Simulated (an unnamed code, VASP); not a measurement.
**W12O in VASP and in the unnamed code**

File INCAR:

```
SYSTEM = W12O
ALGO = Normal
DIPOL = 0.5 0.5 0.303
EDIFF = 1E-6
ENCUT = 520
GGA = PE
IDIPOL = 3
ISIF = 2
ISMEAR = 0
LASPH = .True.
LCHARG = .False.
LDIPOL = .True.
LREAL = .False.
LWAVE = .False.
NBANDS = 99
NELM = 80
PREC = Accurate
SIGMA = 0.1
```

Contents of KPOINTS:

```
k-points
0
Gamma
  5 5 1
  0 0 0
```

File POSCAR:

```
W12O
1.0
    5.5140853207      0.0000000000      0.0000000000
   -1.8380284402      5.1987294965      0.0000000000
    0.0000000000      0.0000000000     21.3560050645
W O
12 1
Direct
    0.2500000000      0.2500000000      0.1873009483
    0.2500000000      0.7500000000      0.1873009483
    0.7500000000      0.2500000000      0.1873009483
    0.7500000000      0.7500000000      0.1873009483
    0.0000000000      0.0000000000      0.2892877541
    0.0000000000      0.5000000000      0.2892877541
    0.5000000000      0.0000000000      0.2892877541
    0.5000000000      0.5000000000      0.2892877541
    0.2500000000      0.2500000000      0.3912719181
    0.2500000000      0.7500000000      0.3912719181
    0.7500000000      0.2500000000      0.3912719181
    0.7500000000      0.7500000000      0.3912719181
    0.4166666667      0.4166666667      0.4661922974
```

Input for the unnamed code:

```yaml
crystal:
  lattice:
    - [5.5140853207, 0.0, 0.0]
    - [-1.8380284402, 5.1987294965, 0.0]
    - [0.0, 0.0, 21.3560050645]
  atoms:
    - { symbol: W, position: [0.25, 0.25, 0.1873009483] }
    - { symbol: W, position: [0.25, 0.75, 0.1873009483] }
    - { symbol: W, position: [0.75, 0.25, 0.1873009483] }
    - { symbol: W, position: [0.75, 0.75, 0.1873009483] }
    - { symbol: W, position: [0.0, 0.0, 0.2892877541] }
    - { symbol: W, position: [0.0, 0.5, 0.2892877541] }
    - { symbol: W, position: [0.5, 0.0, 0.2892877541] }
    - { symbol: W, position: [0.5, 0.5, 0.2892877541] }
    - { symbol: W, position: [0.25, 0.25, 0.3912719181] }
    - { symbol: W, position: [0.25, 0.75, 0.3912719181] }
    - { symbol: W, position: [0.75, 0.25, 0.3912719181] }
    - { symbol: W, position: [0.75, 0.75, 0.3912719181] }
    - { symbol: O, position: [0.4166666667, 0.4166666667, 0.4661922974] }
basis:
  ecutwfc: 420
kpoints:
  mp_grid: { grid: [5, 5, 1] }
hamiltonian:
  xc: pbe
scf:
  occupations: { method: gaussian, width: 0.1 }
output:
  forces: true
  eigenvalues: true
efield:
  axis: 3
  dipole_correction: true
  ramp_width: 0.04
```

Alike in both runs: task single point; functional PBE; k mesh 5 × 5 × 1; occupations gaussian, width 0.1 eV; no spin polarisation.

```csv
,VASP,unnamed code
version,VASP 6.6.1,unnamed code
potentials or method,"VASP PAW PBE potentials, release 64 (W_sv, O)","scalar-relativistic, plane waves, PAW"
plane-wave cutoff (eV),520,420
valence electrons in the cell,174,174
```

|  | VASP | unnamed code | unnamed code less VASP |
| --- | --- | --- | --- |
| gap on the k mesh at the Fermi level (eV) | none | none | - |
| rms of the force components (eV/Å) | 0.610 | 0.634 | +0.0243 |

Atom by atom the forces differ by 0.045 eV/Å (rms over components). A gap of «none» marks a metal or a gap that the smearing closes. The functional is the same, so the differences come from potentials, cutoffs and numerics.

Neither program's run includes spin-orbit coupling.

How long it took:

|  | VASP | unnamed code |
| --- | --- | --- |
| wall time | not given | 11 s |
| run on | 1 core | 4 threads |
| processor | Intel Xeon 6975P-C (Granite Rapids) | Intel Xeon Platinum 8488C (Sapphire Rapids) |
| launch command | `mpirun -np 1 vasp_std > vasp.out` | `dft run input.yaml --threads 4 --pin off --max-ram 12288MiB --backend cpu --events-out ev --progress --plain --runs-dir out` |

Each time is that of a single run on a shared host, so it is rough. A run may also have computed things that aren't shown. The unnamed code was a development build. These times show the scale of the cost.
